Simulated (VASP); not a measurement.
# KBr: relaxation of cell and atoms with PBEsol

The system is KBr.

```xyz
2
Lattice="0.0000 3.2745 3.2745 3.2745 0.0000 3.2745 3.2745 3.2745 0.0000" Properties=species:S:1:pos:R:3 pbc="T T T"
K     0.0000    0.0000    0.0000
Br    3.2745    3.2745    3.2745
```

```
Program                : VASP 6.6.1
Task                   : relaxation of cell and atoms
Functional             : PBEsol
Potentials or basis    : VASP PAW PBE potentials, release 64 (K_sv, Br)
Cutoff                 : 600 eV
k mesh                 : 6 × 6 × 6
Occupations            : gaussian, width 0.01 eV
Spin                   : no spin polarisation
Target pressure        : 15 GPa
Dipole correction      : no
Further INCAR settings : ALGO = Normal; EDIFF = 1e-06; IBRION = 2; EDIFFG = -0.002; NSW = 100; ISIF = 3
```

```yaml
Relaxed_volume: 24.14 Å³/atom
Relaxed_cell: a = 4.087 Å, b = 4.087 Å, c = 4.087 Å, α = 60.00°, β = 60.00°, γ = 60.00°
Space_group_after_relaxing_to_0.1_Å: Fm-3m (No. 225)
Energy_change_on_relaxing_the_run_minimises_the_enthalpy: +357.8 meV/atom
Ionic_steps: 6
Pressure_after_relaxing: 15.0 GPa
Band_gap_on_the_k_mesh: 4.80 eV (least direct gap 5.21 eV)
```

Step by step:
| step | energy change (eV) | largest force (eV/Å) | pressure (GPa) | volume (Å³) |
| --- | --- | --- | --- | --- |
| 1 | 0.0000 | 0.0000 | 0.07 | 70.22 |
| 2 | 1.5586 | 0.0000 | 29.09 | 41.95 |
| 3 | 0.7030 | 0.0000 | 14.81 | 48.42 |
| 4 | 0.7390 | 0.0000 | 15.39 | 48.04 |
| 5 | 0.7023 | 0.0000 | 14.76 | 48.43 |
| 6 | 0.7155 | 0.0000 | 15.00 | 48.29 |

Final structure:
```xyz
2
Lattice="0.0000 2.8903 2.8903 2.8903 0.0000 2.8903 2.8903 2.8903 0.0000" Properties=species:S:1:pos:R:3 pbc="T T T"
K     0.0000    2.8903    2.8903
Br    2.8903    2.8903    2.8903
```

Levels at points of the mesh, in eV from the valence-band top:
```
           k point  band 5  band 6  band 7  band 8  band 9  band 10  band 11  band 12
(0.00, 0.00, 0.00)  -10.66    0.00    0.00    0.00    5.58     7.19     7.19     7.19
(0.50, 0.00, 0.00)   -9.96   -2.29   -0.89   -0.89    7.14     9.31    10.53    10.53
(0.50, 0.50, 0.00)  -10.83   -1.20   -0.41   -0.41    4.80     8.67     9.72    11.08
```

Run time: 99 s on 1 thread of Intel(R) Xeon(R) Platinum 8488C (Sapphire Rapids), with other jobs on the host, peak memory 0.25 GiB.

Caveat: the cell is relaxed towards a set pressure, so the run minimises the enthalpy, not the energy; the volume moved by over 15 % at a fixed basis, so the end points are rough; the PAW data sets were made with another functional, which shifts forces and pressure a little. A k mesh can miss the band edges.
